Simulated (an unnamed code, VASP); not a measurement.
## HfO2 in VASP and in the unnamed code

```
Hf O
1.0
     5.09761    0.00000    0.00000
     0.00000   -5.09761    0.00000
     0.00000    0.00000   -5.09761
Hf O
4 8
Direct
  0.99692 0.99708 0.00872
  0.50437 0.50081 0.00046
  0.49665 0.00497 0.49090
  0.00182 0.49653 0.48934
  0.25038 0.24224 0.24772
  0.75283 0.74886 0.24722
  0.74149 0.25360 0.75463
  0.24652 0.74662 0.75090
  0.75184 0.74784 0.74327
  0.24586 0.25270 0.75622
  0.25480 0.75071 0.25382
  0.75651 0.25803 0.25681
```

Change from the starting cell: all atoms moved at random (sigma 0.03 Å a component).

Alike in both runs: task single point; functional PBE; k mesh 6 × 6 × 6; occupations gaussian, width 0.05 eV; no spin polarisation.

|  | VASP | unnamed code |
| --- | --- | --- |
| version | VASP 6.6.1 | unnamed code |
| potentials or method | VASP PAW PBE potentials, release 64 (Hf_pv, O) | scalar-relativistic, plane waves, PAW |
| plane-wave cutoff (eV) | 520 | 420 |
| valence electrons in the cell | 88 | 152 |

```csv
,VASP,unnamed code,unnamed code less VASP
gap on the k mesh at the Fermi level (eV),3.57,3.57,-0.003
least direct gap on the mesh (eV),3.57,3.57,-0.003
pressure (GPa),-3.0,0.6,+3.62
"traceless stress, the component that is largest in VASP (GPa)",-0.81,-0.88,-0.070
rms of the force components (eV/Å),0.578,0.585,+0.0066
```

Atom by atom the forces differ by 0.011 eV/Å (rms over components). VASP's potentials hold 88 valence electrons a cell and the unnamed code's 152, so a difference there can come from the potentials and not from the codes.

Spin-orbit coupling is off throughout.

How long it took:

- unnamed code: 159 s of wall time on 2 threads of an Intel Xeon at 2.5 GHz (Skylake/Cascade Lake), started by `dft run input.yaml --threads 2 --pin off --max-ram 5120MiB --backend cpu --events-out ev --progress --plain --runs-dir out`.

Each run was timed once on a host shared with other jobs, which can slow it. A time includes anything else that the run computed. The unnamed code was a development build.
